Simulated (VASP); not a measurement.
# Ge (Fd-3m) in VASP: single point with r2SCAN

Aim: the single point of Ge with r2SCAN.

All numbers are computed with VASP 6.6.1; they aren't measurements. Logs are shortened: lines on timing, memory, paths and dates and some standing lists are left out, and cuts for length are marked.

### Step 1. The cell of the first run

The structure is cubic, space group Fd-3m (No. 227). The conventional cell has a = 5.672 Å, b = 5.672 Å, c = 5.672 Å, α = 90.00°, β = 90.00°, γ = 90.00°. Ge (site symmetry -43m) has 4 Ge at 2.46 Å within 3.2 Å.

### Step 2. Single point, r2SCAN

Contents of POSCAR:

```
Ge
1.0
   -5.6721686426      5.6721686426      5.6721686426
    5.6721686426     -5.6721686426      5.6721686426
    5.6721686426      5.6721686426     -5.6721686426
Ge
32
Direct
    0.0000000000      0.0000000000      0.0000000000
    0.0000000000      0.2500000000      0.7500000000
    0.0000000000      0.5000000000      0.5000000000
    0.0000000000      0.7500000000      0.2500000000
    0.2500000000      0.0000000000      0.7500000000
    0.2500000000      0.2500000000      0.5000000000
    0.2500000000      0.5000000000      0.2500000000
    0.2500000000      0.7500000000      0.0000000000
    0.5000000000      0.0000000000      0.5000000000
    0.5000000000      0.2500000000      0.2500000000
    0.5000000000      0.5000000000      0.0000000000
    0.5000000000      0.7500000000      0.7500000000
    0.7500000000      0.0000000000      0.2500000000
    0.7500000000      0.2500000000      0.0000000000
    0.7500000000      0.5000000000      0.7500000000
    0.7500000000      0.7500000000      0.5000000000
    0.0000000000      0.0000000000      0.7500000000
    0.0000000000      0.2500000000      0.5000000000
    0.0000000000      0.5000000000      0.2500000000
    0.0000000000      0.7500000000      0.0000000000
    0.2500000000      0.0000000000      0.5000000000
    0.2500000000      0.2500000000      0.2500000000
    0.2500000000      0.5000000000      0.0000000000
    0.2500000000      0.7500000000      0.7500000000
    0.5000000000      0.0000000000      0.2500000000
    0.5000000000      0.2500000000      0.0000000000
    0.5000000000      0.5000000000      0.7500000000
    0.5000000000      0.7500000000      0.5000000000
    0.7500000000      0.0000000000      0.0000000000
    0.7500000000      0.2500000000      0.7500000000
    0.7500000000      0.5000000000      0.5000000000
    0.7500000000      0.7500000000      0.2500000000
```

Contents of INCAR.step1:

```
PREC = Accurate ; ENCUT = 550
ISMEAR = 0 ; SIGMA = 0.01
LREAL = Auto ; LASPH = True
NELM = 120 ; NBANDS = 246
GGA = PE ; ALGO = Normal
EDIFF = 1E-5 ; LWAVE = True
LCHARG = False ; GGA_COMPAT = False
```

Contents of INCAR.step2:

```
PREC = Accurate ; ENCUT = 550
EDIFF = 1E-6 ; ISMEAR = 0
SIGMA = 0.01 ; LREAL = Auto
LASPH = True ; NELM = 120
ALGO = Normal ; ISIF = 2
LWAVE = False ; LCHARG = True
METAGGA = R2SCAN ; LMIXTAU = True
LELF = True ; LVHAR = True
NBANDS = 246 ; ISTART = 1
GGA_COMPAT = False
```

Contents of KPOINTS:

```
Automatic mesh
0
Gamma
  1 1 1
  0.25 0.25 0.25
```

Potentials or basis: VASP PAW PBE potentials, release 64 (Ge_d).

Started as:

```console
$ cat potpaw_PBE.64/Ge_d/POTCAR > POTCAR
$ cp INCAR.step1 INCAR
$ mpirun -np 1 vasp_std > vasp.out
$ cp INCAR.step2 INCAR
$ mpirun -np 1 vasp_std > vasp.out
```

OUTCAR:

```text
PREC = Accurate
   ENCUT = 550
   EDIFF = 1E-6
   ISMEAR = 0
   LREAL = Auto
   LASPH = True
   NELM = 120
   ISIF = 2
   METAGGA = R2SCAN
   ISTART = 1

 ion  position               nearest neighbor table
   1  0.000  0.000  0.000-  17 2.46  20 2.46  22 2.46  29 2.46
   2  0.000  0.250  0.750-  17 2.46  18 2.46  23 2.46  30 2.46
   3  0.000  0.500  0.500-  18 2.46  19 2.46  24 2.46  31 2.46
   4  0.000  0.750  0.250-  19 2.46  20 2.46  21 2.46  32 2.46
   5  0.250  0.000  0.750-  17 2.46  21 2.46  24 2.46  26 2.46
   6  0.250  0.250  0.500-  18 2.46  21 2.46  22 2.46  27 2.46
[... 24 lines left out ...]
  31  0.750  0.500  0.500-   3 2.46  10 2.46  15 2.46  16 2.46
  32  0.750  0.750  0.250-   4 2.46  11 2.46  13 2.46  16 2.46

  LATTYP: Found a body centered cubic cell.
 ALAT       =    11.3443372852

  Lattice vectors:

 A1 = (  -5.6721686426,   5.6721686426,   5.6721686426)
 A2 = (   5.6721686426,  -5.6721686426,   5.6721686426)
 A3 = (   5.6721686426,   5.6721686426,  -5.6721686426)

Analysis of symmetry for initial positions (statically):
=====================================================================
 Subroutine PRICEL returns following result:

  LATTYP: Found a face centered cubic cell.
 ALAT       =     5.6721686426

  Lattice vectors:

 A1 = (   2.8360843213,  -2.8360843213,   0.0000000000)
 A2 = (   0.0000000000,  -2.8360843213,  -2.8360843213)
 A3 = (   2.8360843213,   0.0000000000,  -2.8360843213)

  16 primitive cells build up your supercell.

 Routine SETGRP: Setting up the symmetry group for a
 body centered cubic supercell.

 Subroutine GETGRP returns: Found 48 space group operations
 (whereof 24 operations were pure point group operations)
 out of a pool of 48 trial point group operations.

The static configuration has the point symmetry T_d .
 The point group associated with its full space group is O_h .

Analysis of symmetry for dynamics (positions and initial velocities):
=====================================================================
 Subroutine PRICEL returns following result:

  LATTYP: Found a face centered cubic cell.
 ALAT       =     5.6721686426

  Lattice vectors:

 A1 = (   2.8360843213,  -2.8360843213,   0.0000000000)
 A2 = (   0.0000000000,  -2.8360843213,  -2.8360843213)
 A3 = (   2.8360843213,   0.0000000000,  -2.8360843213)

  16 primitive cells build up your supercell.

 Routine SETGRP: Setting up the symmetry group for a
 body centered cubic supercell.

 Subroutine GETGRP returns: Found 48 space group operations
 (whereof 24 operations were pure point group operations)
 out of a pool of 48 trial point group operations.

The dynamic configuration has the point symmetry T_d .
 The point group associated with its full space group is O_h .

 Subroutine INISYM returns: Found 48 space group operations
 (whereof 24 operations are pure point group operations),
 and found    16 'primitive' translations

----------------------------------------------------------------------------------------

                                     Primitive cell

  volume of cell :      45.6234

  direct lattice vectors                    reciprocal lattice vectors
     2.836084321 -2.836084321  0.000000000     0.176299413 -0.176299413  0.176299413
     0.000000000 -2.836084321 -2.836084321    -0.176299413 -0.176299413 -0.176299413
     2.836084321  0.000000000 -2.836084321     0.176299413  0.176299413 -0.176299413

  length of vectors
     4.010828911  4.010828911  4.010828911     0.305359540  0.305359540  0.305359540

  position of ions in fractional coordinates (direct lattice)
     0.000000000  0.000000000  0.000000000
     0.250000000  0.250000000  0.250000000

  ion indices of the primitive-cell ions
   primitive index   ion index
                 1           1
                 2          17

----------------------------------------------------------------------------------------

 KPOINTS: Automatic mesh

Automatic generation of k-mesh.
 Grid dimensions read from file:
 generate k-points for:    1    1    1

 Generating k-lattice:

  Cartesian coordinates                     Fractional coordinates (reciprocal lattice)
     0.000000000  0.088149706  0.088149706     1.000000000  0.000000000  0.000000000
     0.088149706  0.000000000  0.088149706     0.000000000  1.000000000  0.000000000
     0.088149706  0.088149706  0.000000000     0.000000000  0.000000000  1.000000000

  Length of vectors
     0.124662510  0.124662510  0.124662510

  Shift w.r.t. Gamma in fractional coordinates (k-lattice)
     0.250000000  0.250000000  0.250000000

 Subroutine IBZKPT returns following result:
 ===========================================

 Found      1 irreducible k-points:

 Following reciprocal coordinates:
            Coordinates               Weight
  0.250000  0.250000  0.250000      2.000000
   k-points           NKPTS =      1   k-points in BZ     NKDIM =      1   number of bands    NBANDS=    246
   number of dos      NEDOS =    301   number of ions     NIONS =     32
   total plane-waves  NPLWV = 512000
   dimension x,y,z NGX =    80 NGY =   80 NGZ =   80
   dimension x,y,z NGXF=   160 NGYF=  160 NGZF=  160
   ions per type =              32
   NGX,Y,Z   is equivalent  to a cutoff of  13.54, 13.54, 13.54 a.u.
   NGXF,Y,Z  is equivalent  to a cutoff of  27.07, 27.07, 27.07 a.u.
 SYSTEM =  unknown system
   PREC   = accura    normal or accurate (medium, high low for compatibility)
   ISTART =      1    job   : 0-new  1-cont  2-samecut
   ICHARG =      0    charge: 1-file 2-atom 10-const
   ISPIN  =      1    spin polarized calculation?
   LNONCOLLINEAR =      F non collinear calculations
   LSORBIT =      F    spin-orbit coupling
   LASPH  =      T    aspherical Exc in radial PAW
   ENCUT  =  550.0 eV  40.42 Ry    6.36 a.u.  18.79 18.79 18.79*2*pi/ulx,y,z
   NELM   =    120;   NELMIN=  2; NELMDL=  0     # of ELM steps
   EDIFF  = 0.1E-05   stopping-criterion for ELM
   LREAL  =      T    real-space projection
   EDIFFG = 0.1E-04   stopping-criterion for IOM
   NSW    =      0    number of steps for IOM
   IBRION =     -1    ionic relax: 0-MD 1-quasi-New 2-CG
   NFREE  =      0    steps in history (QN), initial steepest desc. (CG)
   ISIF   =      2    stress and relaxation
   ISYM   =      2    0-nonsym 1-usesym 2-fastsym
   POTIM  = 0.5000    time-step for ionic-motion
   TEBEG  =    0.0;   TEEND  =   0.0 temperature during run
   PSTRESS=    0.0 pullay stress
   NELECT =     448.0000    total number of electrons
   NUPDOWN=      -1.0000    fix difference up-down
   EMIN   =  10.00;   EMAX   =-10.00  energy-range for DOS
   EFERMI =   0.00;   METHOD = LEGACY
   ISMEAR =     0;   SIGMA  =   0.01  broadening in eV -4-tet -1-fermi 0-gaus
   EFERMI_NEDOS =   21; number of points for ismear=-14 and -15
   IALGO  =     38    algorithm
   IMIX   =      4    mixing-type and parameters
     AMIX     =   0.40;   BMIX     =  1.00
     AMIX_MAG =   1.60;   BMIX_MAG =  1.00
  volume/ion in A,a.u.               =      22.81       153.94
  Fermi-wavevector in a.u.,A,eV,Ry     =   1.391228  2.629040 26.334292  1.935516
  Thomas-Fermi vector in A             =   2.515087
   LORBIT       =      0    0 simple, 1 ext, 2 COOP (PROOUT), +10 PAW based schemes
   METAGGA = R2SCAN    functional components
   LHFCALC =     F    Hartree Fock is set to
   AEXX    =    0.0000 exact exchange contribution
   IVDW    =     0    specifies the selected vdW correction
   LEPSILON=     F    determine dielectric tensor
   LRPA    =     F    only Hartree local field effects (RPA)
 non-spin polarized calculation
 Gauss-broadening in eV      SIGMA  =   0.01
  energy-cutoff  :      550.00
  volume of cell :      729.97
 maximum number of plane-waves:     21292
 NGX is ok and might be reduce to    80

 number of electron     447.9999663 magnetization

 Free energy of the ion-electron system (eV)
  ---------------------------------------------------
  ext. energy  EPLUGINS =         0.00000000
  ---------------------------------------------------
  free energy    TOTEN  =      -440.48334941 eV

  energy without entropy =     -440.48334941  energy(sigma->0) =     -440.48334941

 E-fermi :   3.9589     XC(G=0): -10.7582

 val. band max:        3.8356178578   @ k =   0.2500   0.2500   0.2500
 cond. band min:       5.6630896793   @ k =   0.2500   0.2500   0.2500
 fundamental gap:      1.8274718215
 Fermi energy:         3.9588642637

 k-point     1 :       0.2500    0.2500    0.2500
  band No.  band energies     occupation
      1     -20.7618      2.00000
      2     -20.7618      2.00000
      3     -20.7618      2.00000
      4     -20.7618      2.00000
      5     -20.7618      2.00000
      6     -20.7618      2.00000
[... 228 lines left out ...]
    235       6.4008      0.00000
    236       6.4008      0.00000
 [bands above 236 left out]

------------------------ aborting loop because EDIFF is reached ----------------------------------------

  FORCE on cell =-STRESS in cart. coord.  units (eV):
  Direction    XX          YY          ZZ          XY          YZ          ZX
  --------------------------------------------------------------------------------------
  -------------------------------------------------------------------------------------
  Total        0.9644406      0.9644406      0.9644406      0.0000000      0.0000000      0.0000000
  in kB        2.1167943      2.1167943      2.1167943      0.0000000      0.0000000      0.0000000
  external PRESSURE =       2.1167943 kB  Pullay stress =       0.0000000 kB

 VOLUME and BASIS-vectors are now :
 -----------------------------------------------------------------------------
  energy-cutoff  :      550.00
  volume of cell :      729.97
      direct lattice vectors                 reciprocal lattice vectors
    -5.672168643  5.672168643  5.672168643     0.000000000  0.088149706  0.088149706
     5.672168643 -5.672168643  5.672168643     0.088149706  0.000000000  0.088149706
     5.672168643  5.672168643 -5.672168643     0.088149706  0.088149706  0.000000000

 POSITION                                       TOTAL-FORCE (eV/Angst)
 -----------------------------------------------------------------------------------
      0.00000      0.00000      0.00000         0.000000     -0.000000      0.000000
      5.67217      2.83608     -2.83608        -0.000000      0.000000     -0.000000
      5.67217      0.00000      0.00000         0.000000     -0.000000      0.000000
      5.67217     -2.83608      2.83608        -0.000000      0.000000     -0.000000
      2.83608      5.67217     -2.83608         0.000000     -0.000000     -0.000000
      2.83608      2.83608      0.00000        -0.000000     -0.000000      0.000000
[... 24 lines left out ...]
      1.41804      4.25413      4.25413         0.000000     -0.000000     -0.000000
      1.41804      1.41804      7.09021         0.000000     -0.000000     -0.000000
 -----------------------------------------------------------------------------------
    total drift:                               -0.000000     -0.000000      0.000000

  FREE ENERGIE OF THE ION-ELECTRON SYSTEM (eV)
  ---------------------------------------------------
  free  energy   TOTEN  =      -440.4833494133 eV

  energy  without entropy=     -440.4833494133  energy(sigma->0) =     -440.48334941
```

It took 27 min on 1 thread of Intel Xeon 8259CL, shared host; peak memory 1.1 GiB.

What came out:

```
Free energy            : -440.4833 eV
Pressure               : 0.2 GPa
Band gap on the k mesh : 1.83 eV
```

Caveat: the k points lie up to 0.78 Å⁻¹ apart; the PAW data sets were made with another functional, which shifts forces and pressure a little; a shifted mesh leaves out Γ, where band edges can lie. A k mesh can miss the band edges.
